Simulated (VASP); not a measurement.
# Zn12SF23 (a cell with a defect) in VASP: single point with PBE

Aim: the single point of Zn12SF23 (a cell with a defect) with PBE.

Everything below comes from runs of VASP 6.6.1. Logs are shortened: lines on timing, memory, paths and dates and some standing lists are left out, and cuts for length are marked.

## (1) The cell of the first run

The cell holds a defect, 36 atoms: a = 6.651 Å, b = 6.651 Å, c = 9.399 Å, α = 90.00°, β = 90.00°, γ = 90.00°.

## (2) Single point, PBE

INCAR reads:

```
  PREC = Accurate
  ENCUT = 520
  EDIFF = 1E-6
  ISMEAR = -1
  SIGMA = 0.01
  LREAL = Auto
  LASPH = T
  NELM = 100
  ALGO = Normal
  ISIF = 2
  LWAVE = F
  LCHARG = F
  GGA = PE
  NBANDS = 180
  NELECT = 312.0
```

KPOINTS reads:

```
Automatic mesh
0
Gamma
  3 3 2
```

POSCAR reads:

```
Zn12SF23
1.0
    4.7029441700      4.7029441700      0.0000000000
   -4.7029441700      4.7029441700      0.0000000000
    0.0000000000      0.0000000000      9.3986706300
Zn S F
12 1 23
Direct
    0.5000000000      0.0000000000      0.1666666667
    0.5000000000      0.0000000000      0.5000000000
    0.5000000000      0.0000000000      0.8333333333
    0.0000000000      0.5000000000      0.1666666667
    0.0000000000      0.5000000000      0.5000000000
    0.0000000000      0.5000000000      0.8333333333
    0.0000000000      0.0000000000      0.0000000000
    0.0000000000      0.0000000000      0.3333333333
    0.0000000000      0.0000000000      0.6666666667
    0.5000000000      0.5000000000      0.0000000000
    0.5000000000      0.5000000000      0.3333333333
    0.5000000000      0.5000000000      0.6666666667
    0.6968616200      0.0000000000      0.0000000000
    0.6968616200      0.0000000000      0.3333333333
    0.6968616200      0.0000000000      0.6666666667
    0.1968616200      0.5000000000      0.0000000000
    0.1968616200      0.5000000000      0.3333333333
    0.1968616200      0.5000000000      0.6666666667
    0.5000000000      0.6968616200      0.1666666667
    0.5000000000      0.6968616200      0.5000000000
    0.5000000000      0.6968616200      0.8333333333
    0.0000000000      0.1968616200      0.1666666667
    0.0000000000      0.1968616200      0.5000000000
    0.0000000000      0.1968616200      0.8333333333
    0.3031383800      0.0000000000      0.0000000000
    0.3031383800      0.0000000000      0.3333333333
    0.3031383800      0.0000000000      0.6666666667
    0.8031383800      0.5000000000      0.0000000000
    0.8031383800      0.5000000000      0.3333333333
    0.8031383800      0.5000000000      0.6666666667
    0.5000000000      0.3031383800      0.1666666667
    0.5000000000      0.3031383800      0.5000000000
    0.5000000000      0.3031383800      0.8333333333
    0.0000000000      0.8031383800      0.1666666667
    0.0000000000      0.8031383800      0.5000000000
    0.0000000000      0.8031383800      0.8333333333
```

Potentials or basis: VASP PAW PBE potentials, release 64 (Zn, S, F).

Run with:

```console
cat potpaw_PBE.64/Zn/POTCAR potpaw_PBE.64/S/POTCAR potpaw_PBE.64/F/POTCAR > POTCAR
mpirun -np 1 vasp_std > vasp.out
```

OUTCAR:

```text
PREC = Accurate
   ENCUT = 520
   EDIFF = 1E-6
   ISMEAR = -1
   LREAL = Auto
   LASPH = T
   NELM = 100
   ISIF = 2
   GGA = PE
   NELECT = 312.0

 ion  position               nearest neighbor table
   1  0.500  0.000  0.167-  19 2.02  31 2.02  26 2.04  14 2.04  13 2.04  25 2.04
   2  0.500  0.000  0.500-  20 2.02  32 2.02  14 2.04  26 2.04  27 2.04  15 2.04
   3  0.500  0.000  0.833-  21 2.02  33 2.02  27 2.04  15 2.04  13 2.04  25 2.04
   4  0.000  0.500  0.167-  22 2.02  34 2.02  29 2.04  17 2.04  16 2.04  28 2.04
   5  0.000  0.500  0.500-  23 2.02  35 2.02  17 2.04  29 2.04  30 2.04  18 2.04
   6  0.000  0.500  0.833-  24 2.02  36 2.02  30 2.04  18 2.04  16 2.04  28 2.04
   7  0.000  0.000  0.000-  13 2.02  25 2.02  24 2.04  22 2.04  34 2.04  36 2.04
   8  0.000  0.000  0.333-  14 2.02  26 2.02  22 2.04  34 2.04  23 2.04  35 2.04
   9  0.000  0.000  0.667-  15 2.02  27 2.02  24 2.04  36 2.04  35 2.04  23 2.04
  10  0.500  0.500  0.000-  16 2.02  28 2.02  21 2.04  19 2.04  31 2.04  33 2.04
  11  0.500  0.500  0.333-  17 2.02  29 2.02  19 2.04  31 2.04  20 2.04  32 2.04
  12  0.500  0.500  0.667-  18 2.02  30 2.02  21 2.04  33 2.04  32 2.04  20 2.04
  13  0.697  0.000  0.000-   7 2.02   3 2.04   1 2.04
  14  0.697  0.000  0.333-   8 2.02   1 2.04   2 2.04
  15  0.697  0.000  0.667-   9 2.02   3 2.04   2 2.04
  16  0.197  0.500  0.000-  10 2.02   6 2.04   4 2.04
  17  0.197  0.500  0.333-  11 2.02   4 2.04   5 2.04
  18  0.197  0.500  0.667-  12 2.02   6 2.04   5 2.04
[... 16 lines left out ...]
  35  0.000  0.803  0.500-   5 2.02   8 2.04   9 2.04
  36  0.000  0.803  0.833-   6 2.02   9 2.04   7 2.04

  LATTYP: Found a simple tetragonal cell.
 ALAT       =     6.6509674283
 C/A-ratio  =     1.4131283503

  Lattice vectors:

 A1 = (   4.7029441700,   4.7029441700,   0.0000000000)
 A2 = (  -4.7029441700,   4.7029441700,   0.0000000000)
 A3 = (   0.0000000000,   0.0000000000,   9.3986706300)

Analysis of symmetry for initial positions (statically):
=====================================================================
 Subroutine PRICEL returns:
 Original cell was already a primitive cell.

 Routine SETGRP: Setting up the symmetry group for a
 simple tetragonal supercell.

 Subroutine GETGRP returns: Found  4 space group operations
 (whereof  4 operations were pure point group operations)
 out of a pool of 16 trial point group operations.

The static configuration has the point symmetry C_2v.

Analysis of symmetry for dynamics (positions and initial velocities):
=====================================================================
 Subroutine PRICEL returns:
 Original cell was already a primitive cell.

 Routine SETGRP: Setting up the symmetry group for a
 simple tetragonal supercell.

 Subroutine GETGRP returns: Found  4 space group operations
 (whereof  4 operations were pure point group operations)
 out of a pool of 16 trial point group operations.

The dynamic configuration has the point symmetry C_2v.

 Subroutine INISYM returns: Found  4 space group operations
 (whereof  4 operations are pure point group operations),
 and found     1 'primitive' translations

----------------------------------------------------------------------------------------

                                     Primitive cell

  volume of cell :     415.7537

  direct lattice vectors                    reciprocal lattice vectors
     4.702944170  4.702944170  0.000000000     0.106316380  0.106316380  0.000000000
    -4.702944170  4.702944170  0.000000000    -0.106316380  0.106316380  0.000000000
     0.000000000  0.000000000  9.398670630     0.000000000  0.000000000  0.106398026

  length of vectors
     6.650967428  6.650967428  9.398670630     0.150354067  0.150354067  0.106398026

  position of ions in fractional coordinates (direct lattice)
     0.500000000  0.000000000  0.166666667
     0.500000000  0.000000000  0.500000000
     0.500000000  0.000000000  0.833333333
     0.000000000  0.500000000  0.166666667
     0.000000000  0.500000000  0.500000000
     0.000000000  0.500000000  0.833333333
[... 28 lines left out ...]
     0.000000000  0.803138380  0.500000000
     0.000000000  0.803138380  0.833333333

  ion indices of the primitive-cell ions
   primitive index   ion index
                 1           1
                 2           2
                 3           3
                 4           4
                 5           5
                 6           6
[... 28 lines left out ...]
                35          35
                36          36

----------------------------------------------------------------------------------------

 KPOINTS: Automatic mesh

Automatic generation of k-mesh.
 Grid dimensions read from file:
 generate k-points for:    3    3    2

 Generating k-lattice:

  Cartesian coordinates                     Fractional coordinates (reciprocal lattice)
     0.035438793  0.035438793  0.000000000     0.333333333  0.000000000  0.000000000
    -0.035438793  0.035438793  0.000000000     0.000000000  0.333333333  0.000000000
     0.000000000  0.000000000  0.053199013     0.000000000  0.000000000  0.500000000

  Length of vectors
     0.050118022  0.050118022  0.053199013

  Shift w.r.t. Gamma in fractional coordinates (k-lattice)
     0.000000000  0.000000000  0.000000000

 Subroutine IBZKPT returns following result:
 ===========================================

 Found      8 irreducible k-points:

 Following reciprocal coordinates:
            Coordinates               Weight
  0.000000  0.000000  0.000000      1.000000
  0.333333  0.000000  0.000000      2.000000
  0.000000  0.333333  0.000000      2.000000
  0.333333  0.333333  0.000000      4.000000
  0.000000  0.000000  0.500000      1.000000
  0.333333  0.000000  0.500000      2.000000
  0.000000  0.333333  0.500000      2.000000
  0.333333  0.333333  0.500000      4.000000
   k-points           NKPTS =      8   k-points in BZ     NKDIM =      8   number of bands    NBANDS=    180
   number of dos      NEDOS =    301   number of ions     NIONS =     36
   total plane-waves  NPLWV = 175000
   dimension x,y,z NGX =    50 NGY =   50 NGZ =   70
   dimension x,y,z NGXF=   100 NGYF=  100 NGZF=  140
   ions per type =              12   1  23
   NGX,Y,Z   is equivalent  to a cutoff of  12.50, 12.50, 12.38 a.u.
   NGXF,Y,Z  is equivalent  to a cutoff of  25.00, 25.00, 24.76 a.u.
 SYSTEM =  unknown system
   PREC   = accura    normal or accurate (medium, high low for compatibility)
   ISTART =      0    job   : 0-new  1-cont  2-samecut
   ICHARG =      2    charge: 1-file 2-atom 10-const
   ISPIN  =      1    spin polarized calculation?
   LNONCOLLINEAR =      F non collinear calculations
   LSORBIT =      F    spin-orbit coupling
   LASPH  =      T    aspherical Exc in radial PAW
   ENCUT  =  520.0 eV  38.22 Ry    6.18 a.u.  12.37 12.37 17.48*2*pi/ulx,y,z
   NELM   =    100;   NELMIN=  2; NELMDL= -5     # of ELM steps
   EDIFF  = 0.1E-05   stopping-criterion for ELM
   LREAL  =      T    real-space projection
   EDIFFG = 0.1E-04   stopping-criterion for IOM
   NSW    =      0    number of steps for IOM
   IBRION =     -1    ionic relax: 0-MD 1-quasi-New 2-CG
   NFREE  =      0    steps in history (QN), initial steepest desc. (CG)
   ISIF   =      2    stress and relaxation
   ISYM   =      2    0-nonsym 1-usesym 2-fastsym
   POTIM  = 0.5000    time-step for ionic-motion
   TEBEG  =    0.0;   TEEND  =   0.0 temperature during run
   PSTRESS=    0.0 pullay stress
   NELECT =     312.0000    total number of electrons
   NUPDOWN=      -1.0000    fix difference up-down
   EMIN   =  10.00;   EMAX   =-10.00  energy-range for DOS
   EFERMI =   0.00;   METHOD = LEGACY
   ISMEAR =    -1;   SIGMA  =   0.01  broadening in eV -4-tet -1-fermi 0-gaus
   EFERMI_NEDOS =   21; number of points for ismear=-14 and -15
   IALGO  =     38    algorithm
   IMIX   =      4    mixing-type and parameters
     AMIX     =   0.40;   BMIX     =  1.00
     AMIX_MAG =   1.60;   BMIX_MAG =  1.00
  volume/ion in A,a.u.               =      11.55        77.93
  Fermi-wavevector in a.u.,A,eV,Ry     =   1.487696  2.811339 30.112970  2.213241
  Thomas-Fermi vector in A             =   2.600825
   LORBIT       =      0    0 simple, 1 ext, 2 COOP (PROOUT), +10 PAW based schemes
   GGA     = PE    functional components
   LHFCALC =     F    Hartree Fock is set to
   AEXX    =    0.0000 exact exchange contribution
   IVDW    =     0    specifies the selected vdW correction
   LEPSILON=     F    determine dielectric tensor
   LRPA    =     F    only Hartree local field effects (RPA)
 non-spin polarized calculation
  energy-cutoff  :      520.00
  volume of cell :      415.75
 maximum number of plane-waves:     11202
 NGX is ok and might be reduce to    50
   NGX = 25   NGY = 25   NGZ = 35

 number of electron     312.0000153 magnetization

 Free energy of the ion-electron system (eV)
  ---------------------------------------------------
  ext. energy  EPLUGINS =         0.00000000
  ---------------------------------------------------
  free energy    TOTEN  =      -133.38657144 eV

  energy without entropy =     -133.38657144  energy(sigma->0) =     -133.38657144

 E-fermi :   2.3490     XC(G=0): -10.4319

 val. band max:        2.0477831423   @ k =   0.0000   0.0000   0.5000
 cond. band min:       2.8416204830   @ k =   0.0000   0.0000   0.0000
 fundamental gap:      0.7938373408
 Fermi energy:         2.3489632177

 k-point     1 :       0.0000    0.0000    0.0000
  band No.  band energies     occupation
      1     -22.9701      2.00000
      2     -22.6644      2.00000
      3     -22.5847      2.00000
      4     -22.5535      2.00000
      5     -22.4414      2.00000
      6     -22.4208      2.00000
[... 160 lines left out ...]
    167       8.3577      0.00000
    168       8.3866      0.00000
[... 1195 lines left out ...]
    167       8.2307      0.00000
    168       8.3137      0.00000
 [bands above 168 left out]

------------------------ aborting loop because EDIFF is reached ----------------------------------------

  FORCE on cell =-STRESS in cart. coord.  units (eV):
  Direction    XX          YY          ZZ          XY          YZ          ZX
  --------------------------------------------------------------------------------------
  -------------------------------------------------------------------------------------
  Total       38.3918881     38.3918881     42.2755891      4.6093320      0.0000000      0.0000000
  in kB      147.9496634    147.9496634    162.9161650     17.7628438      0.0000000      0.0000000
  external PRESSURE =     152.9384973 kB  Pullay stress =       0.0000000 kB

 VOLUME and BASIS-vectors are now :
 -----------------------------------------------------------------------------
  energy-cutoff  :      520.00
  volume of cell :      415.75
      direct lattice vectors                 reciprocal lattice vectors
     4.702944170  4.702944170  0.000000000     0.106316380  0.106316380  0.000000000
    -4.702944170  4.702944170  0.000000000    -0.106316380  0.106316380  0.000000000
     0.000000000  0.000000000  9.398670630     0.000000000  0.000000000  0.106398026

 POSITION                                       TOTAL-FORCE (eV/Angst)
 -----------------------------------------------------------------------------------
      2.35147      2.35147      1.56645        -0.760152     -0.760152      1.313332
      2.35147      2.35147      4.69934         0.168658      0.168658      0.000000
      2.35147      2.35147      7.83223        -0.760152     -0.760152     -1.313332
     -2.35147      2.35147      1.56645        -0.074640     -0.074640     -0.332330
     -2.35147      2.35147      4.69934        -0.012136     -0.012136      0.000000
     -2.35147      2.35147      7.83223        -0.074640     -0.074640      0.332330
[... 28 lines left out ...]
     -3.77711      3.77711      4.69934         0.094838     -0.039149      0.000000
     -3.77711      3.77711      7.83223         0.925354     -0.129378     -0.988565
 -----------------------------------------------------------------------------------
    total drift:                                0.000129      0.000129     -0.000006

  FREE ENERGIE OF THE ION-ELECTRON SYSTEM (eV)
  ---------------------------------------------------
  free  energy   TOTEN  =      -133.3865714392 eV

  energy  without entropy=     -133.3865714392  energy(sigma->0) =     -133.38657144
```

Wall time 15 min (1 thread of AMD EPYC 9R45 (Zen 5), shared host); peak memory 0.62 GiB.

What came out:

| Item | Value |
| --- | --- |
| Free energy | -133.3866 eV |
| Largest force | 2.630 eV/Å |

Forces on the atoms (eV/Å):
```
Zn  -0.760 -0.760  1.313
Zn   0.169  0.169  0.000
Zn  -0.760 -0.760 -1.313
Zn  -0.075 -0.075 -0.332
Zn  -0.012 -0.012  0.000
Zn  -0.075 -0.075  0.332
Zn   1.860  1.860  0.000
Zn  -0.151 -0.151 -0.557
Zn  -0.151 -0.151  0.557
Zn   0.164  0.164  0.000
Zn   0.007  0.007 -0.554
Zn   0.007  0.007  0.554
S    0.631  0.631  0.000
F    0.142  0.142  0.972
F    0.142  0.142 -0.972
F   -0.010 -0.010  0.000
F   -0.016 -0.016  0.233
F   -0.016 -0.016 -0.233
F    0.412 -1.025  0.691
F   -0.018 -0.016  0.000
F    0.412 -1.025 -0.691
F   -0.129  0.925  0.989
F   -0.039  0.095  0.000
F   -0.129  0.925 -0.989
F   -1.622 -1.622  0.000
F    0.005  0.005  0.126
F    0.005  0.005 -0.126
F    0.112  0.112  0.000
F    0.007  0.007  0.226
F    0.007  0.007 -0.226
F   -1.025  0.412  0.691
F   -0.016 -0.018  0.000
F   -1.025  0.412 -0.691
F    0.925 -0.129  0.989
F    0.095 -0.039  0.000
F    0.925 -0.129 -0.989
```

Caveat: the cell carries a net charge on a neutralising background, which shifts energy and pressure; the cell is charged against a uniform background, so pressure and absolute levels hang on convention.
